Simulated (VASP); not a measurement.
CaH12Cl2O6: single point with PBE

The system is CaH12Cl2O6.

```
O H Ca Cl
1.0
     6.26583    0.00000    0.00000
     0.00000    6.26583    0.00000
     0.00000    0.00000    6.26583
O H Ca Cl
6 12 1 2
Cartesian
  0.2695 2.4022 3.5346
  4.7826 2.5162 5.3989
  4.6256 4.6942 3.4631
  1.0161 1.6797 0.8999
  1.0810 4.3370 5.6797
  4.7056 5.2535 0.5376
  1.0960 1.8771 3.8080
  -0.3913 2.3644 4.2652
  4.2646 3.3394 5.3439
  4.0115 1.8770 5.3284
  3.6176 4.8723 3.3753
  5.0093 5.3779 3.9987
  1.5077 1.4513 0.0239
  1.4010 0.9469 1.4020
  0.8310 3.8952 4.8560
  1.5871 5.1306 5.4430
  5.1525 6.0973 0.3763
  3.9536 5.3422 1.0925
  6.2121 3.6346 1.4082
  2.7243 6.8717 4.8346
  1.9539 5.2765 2.1972
```

```json
{
 "Program": "VASP 6.6.1",
 "Task": "single point",
 "Functional": "PBE",
 "Potentials or basis": "VASP PAW PBE potentials, release 64 (O, H, Ca_sv, Cl)",
 "Cutoff": "520 eV",
 "k mesh": "1 × 1 × 1",
 "Occupations": "fermi-dirac, width 0.02 eV",
 "Spin": "no spin polarisation"
}
```

```
Pressure      : 2.0 GPa
Largest force : 2.721 eV/Å
```

Forces on the atoms (eV/Å):
```
O    1.756 -0.282 -0.477
O   -0.441  0.361  1.065
O   -1.383 -1.246 -0.951
O    0.629 -0.223 -1.915
O   -0.549 -0.621  0.421
O    2.178 -0.860 -1.387
H   -1.067  0.444 -0.311
H   -0.556 -0.077  0.393
H    0.411  0.623 -0.309
H    0.213 -0.663 -0.077
H    1.525  0.117  0.059
H    0.118  0.914  0.617
H   -0.553  0.592  0.625
H    0.011 -0.729  1.181
H   -0.009 -0.206 -0.620
H    0.462  0.596 -0.134
H   -0.302  0.271  0.164
H   -2.009  0.769  1.252
Ca   0.200  0.026  0.425
Cl  -0.552  0.334  0.182
Cl  -0.082 -0.141 -0.203
```

Stress tensor (GPa, compression positive):
```
 0.03  0.95 -0.09
 0.95  3.00  0.27
-0.09  0.27  3.06
```

Levels at points of the mesh, in eV from the Fermi level:
```csv
k point,band 32,band 33,band 34,band 35,band 36,band 37,band 38,band 39,band 40,band 41
"(0.00, 0.00, 0.00)",-1.49,-1.33,-1.31,-1.26,-0.55,3.56,5.66,5.98,6.33,6.49
```

Wall time 24 s on 1 thread of Intel Xeon 8481C (shared host), peak memory 0.31 GiB.

Caveat: the k points lie up to 1.00 Å⁻¹ apart, too coarse for converged energies, forces and pressures; the atoms stand as in a frame of molecular dynamics.
